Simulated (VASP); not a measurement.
# ZrIBr in VASP: notebook, part 2 of 2

VASP 6.6.1. The steps go on from the part before.

## 3. Single point, PBE+D3(BJ) (strain along x +0.020, then relaxed in part)

INCAR reads:

```
ALGO = Normal
DIPOL = 0.5 0.5 0.500
EDIFF = 1E-6
ENCUT = 400
GGA = PE
GGA_COMPAT = F
IDIPOL = 3
ISIF = 2
ISMEAR = 0
IVDW = 12
LASPH = T
LCHARG = T
LDIPOL = T
LELF = T
LREAL = F
LVACPOTAV = T
LVHAR = T
LWAVE = F
NBANDS = 20
NELM = 120
NELMDL = -8
PREC = Accurate
SIGMA = 0.02
```

KPOINTS reads:

```
k-points
0
Gamma
  9 9 1
```

POSCAR reads:

```
ZrIBr
1.0
    3.7255206167      0.0000000000      0.0000000000
   -1.8627603083      3.1631328396      0.0000000000
    0.0000000000      0.0000000000     32.0000000000
Zr Br I
1 1 1
Direct
   -0.0010200812     -0.0020401624      0.5020338328
    0.3337255702      0.6674511404      0.5575468406
    0.3339611777      0.6679223554      0.4404193266
```

Potentials or basis: VASP PAW PBE potentials, release 64 (Zr_sv, Br, I).

Command:

```console
> cat potpaw_PBE.64/Zr_sv/POTCAR potpaw_PBE.64/Br/POTCAR potpaw_PBE.64/I/POTCAR > POTCAR
> mpirun -np 1 vasp_std > vasp.out
```

OUTCAR:

```text
EDIFF = 1E-6
   ENCUT = 400
   GGA = PE
   ISIF = 2
   ISMEAR = 0
   IVDW = 12
   LASPH = T
   LREAL = F
   NELM = 120
   NELMDL = -8
   PREC = Accurate
 IVDW          = 12

 ion  position               nearest neighbor table
   1  0.999  0.998  0.502-   2 2.76   2 2.78   2 2.78   3 2.89   3 2.91   3 2.91
   2  0.334  0.667  0.558-   1 2.76   1 2.78   1 2.78
   3  0.334  0.668  0.440-   1 2.89   1 2.91   1 2.91

  Warning from LATTYP: Monoclinic adjustment (A1->A3, A2->A1, A3->A2)!
  LATTYP: Found a base centered orthorhombic cell.
 ALAT       =     3.7255206167
 B/A-ratio  =     1.6980890270
[... 754 lines left out ...]
  --------------------------------------------------------------------------------------
  -------------------------------------------------------------------------------------
  Total      -1.00411    -0.17981    -0.02549    -0.00000     0.00441     0.00000
  in kB      -4.26616    -0.76396    -0.10832    -0.00000     0.01873     0.00000
  external pressure =       -1.71 kB  Pullay stress =        0.00 kB

 VOLUME and BASIS-vectors are now :
 -----------------------------------------------------------------------------
  energy-cutoff  :      400.00
  volume of cell :      377.10
      direct lattice vectors                 reciprocal lattice vectors
     3.725520617  0.000000000  0.000000000     0.268418861  0.158071136  0.000000000
    -1.862760308  3.163132840  0.000000000     0.000000000  0.316142271  0.000000000
     0.000000000  0.000000000 32.000000000     0.000000000  0.000000000  0.031250000

 POSITION                                       TOTAL-FORCE (eV/Angst)
 -----------------------------------------------------------------------------------
      1.86276      3.15668     16.06508        -0.000000     -0.003661     -0.007162
      0.00000      2.11124     17.84150         0.000000      0.003079      0.008608
      0.00000      2.11273     14.09342         0.000000      0.000582     -0.001446
 -----------------------------------------------------------------------------------
    total drift:                                0.000000      0.000153      0.000284

  FREE ENERGIE OF THE ION-ELECTRON SYSTEM (eV)
  ---------------------------------------------------
  free  energy   TOTEN  =       -15.7534047812 eV

  energy  without entropy=      -15.7534047812  energy(sigma->0) =      -15.75340478

 vacuum level on the upper side and lower side of the slab         2.506         2.094
```

stdout:

```text
POSCAR found type information on POSCAR ZrBrI
 POSCAR found :  3 types and       3 ions
 scaLAPACK will be used
 LDA part: xc-table for (Slater+PW92), standard interpolation
 POSCAR, INCAR and KPOINTS ok, starting setup
 FFT: planning ... GRIDC
 FFT: planning ... GRID_SOFT
 FFT: planning ... GRID
 WAVECAR not read
 entering main loop
 -----------------------------------------------------------------------------
|                                                                             |
|           W    W    AA    RRRRR   N    N  II  N    N   GGGG   !!!           |
|           W    W   A  A   R    R  NN   N  II  NN   N  G    G  !!!           |
|           W    W  A    A  R    R  N N  N  II  N N  N  G       !!!           |
|           W WW W  AAAAAA  RRRRR   N  N N  II  N  N N  G  GGG   !            |
|           WW  WW  A    A  R   R   N   NN  II  N   NN  G    G                |
|           W    W  A    A  R    R  N    N  II  N    N   GGGG   !!!           |
|                                                                             |
|     Did not find any points to average over, which means that no vacuum     |
|     field-free region was found. Please increase the size of  your cell     |
|     in the dimension of the dipole correction to obtain accurate            |
|     workfunction values.                                                    |
|                                                                             |
 -----------------------------------------------------------------------------
```

Run time: 1.8 min. Hardware: 1 thread of Intel Xeon 8481C, shared host; peak memory 0.42 GiB.

What came out:

```yaml
Free_energy: -15.7534 eV
Largest_force: 0.009 eV/Å
Band_gap_on_the_k_mesh: 0.84 eV (least direct gap 1.41 eV)
Dispersion_energy_per_atom: -0.287 eV
```

Forces in eV/Å, atoms in the order of the input:
```
Zr   0.000 -0.004 -0.007
Br   0.000  0.003  0.009
I    0.000  0.001 -0.001
```

Levels at points of the mesh, in eV from the valence-band top:
```
           k point  band 9  band 10  band 11  band 12  band 13  band 14  band 15  band 16  band 17  band 18
(0.00, 0.00, 0.00)   -3.94    -3.84    -2.55    -2.41    -0.50     1.12     1.29     1.53     1.60     2.04
```

Caveat: the cell differs from its parent crystal (strain along x +0.020, then relaxed in part); spin-orbit coupling is left out, which moves the levels of the heavy elements.

## 4. Single point, PBE+D3(BJ)

INCAR reads:

```
SYSTEM = ZrIBr
PREC = Accurate ; ENCUT = 400
EDIFF = 1E-6 ; ISMEAR = 0
SIGMA = 0.02 ; LREAL = .FALSE.
LASPH = .TRUE. ; NELM = 120
ALGO = Normal ; ISIF = 2
LWAVE = .FALSE. ; LCHARG = .FALSE.
LDIPOL = .TRUE. ; IDIPOL = 3
DIPOL = 0.5 0.5 0.500 ; GGA = PE
IVDW = 12 ; NBANDS = 20
GGA_COMPAT = .FALSE. ; NELMDL = -8
```

KPOINTS reads:

```
Automatic mesh
0
G
  9 9 1
  0 0 0
```

POSCAR reads:

```
ZrIBr
1.0
    3.6524711929      0.0000000000      0.0000000000
   -1.8262355964      3.1631328396      0.0000000000
    0.0000000000      0.0000000000     32.0000000000
Zr Br I
1 1 1
Direct
    0.0000000000      0.0000000000      0.5020350603
    0.3333333333      0.6666666667      0.5580009394
    0.3333333333      0.6666666667      0.4399640003
```

Command:

```console
> cat potpaw_PBE.64/Zr_sv/POTCAR potpaw_PBE.64/Br/POTCAR potpaw_PBE.64/I/POTCAR > POTCAR
> mpirun -np 1 vasp_std > vasp.out
```

Run time: 86 s. Hardware: 1 thread of Intel Xeon (Emerald Rapids), shared host; peak memory 0.37 GiB.

The run converged. Its results:

- Free energy: -15.7631 eV
- Largest force: 0.010 eV/Å
- Band gap on the k mesh: 0.82 eV (least direct gap 1.44 eV)
- Dispersion energy per atom: -0.293 eV

Forces in eV/Å, atoms in the order of the input:
```
Zr   0.000  0.000 -0.007
Br   0.000  0.000  0.010
I    0.000  0.000 -0.003
```

Levels at points of the mesh, in eV from the valence-band top:
```
           k point  band 11  band 12  band 13  band 14  band 15  band 16
(0.00, 0.00, 0.00)    -2.38    -2.38    -0.60     1.22     1.22     1.62
```

Caveat: spin-orbit coupling is left out, which moves the levels of the heavy elements.

## 5. The runs side by side

| cell | gap on the mesh (eV) | largest force (eV/Å) |
| --- | --- | --- |
| a = 3.653, b = 3.653, c = 32.000 Å, angles 90.0, 90.0, 120.0°, 3 atoms, atomic positions A | 0.82 | 0.02 |
| a = 3.726, b = 3.671, c = 32.000 Å, angles 90.0, 90.0, 120.5°, 3 atoms, atomic positions B | 0.84 | 0.01 |
| a = 3.652, b = 3.652, c = 32.000 Å, angles 90.0, 90.0, 120.0°, 3 atoms, atomic positions C | 0.82 | 0.01 |

Alike in all rows: task single point; level PBE+D3(BJ); potentials or basis VASP PAW PBE potentials, release 64 (Zr_sv, Br, I); no spin polarisation; k mesh 9 × 9 × 1; cutoff (eV) 400; smearing gaussian 0.02 eV.

Caveats: spin-orbit coupling is left out, which moves the levels of the heavy elements.

Total energies depend on the potentials used, so only differences within one code and one set of settings carry meaning.
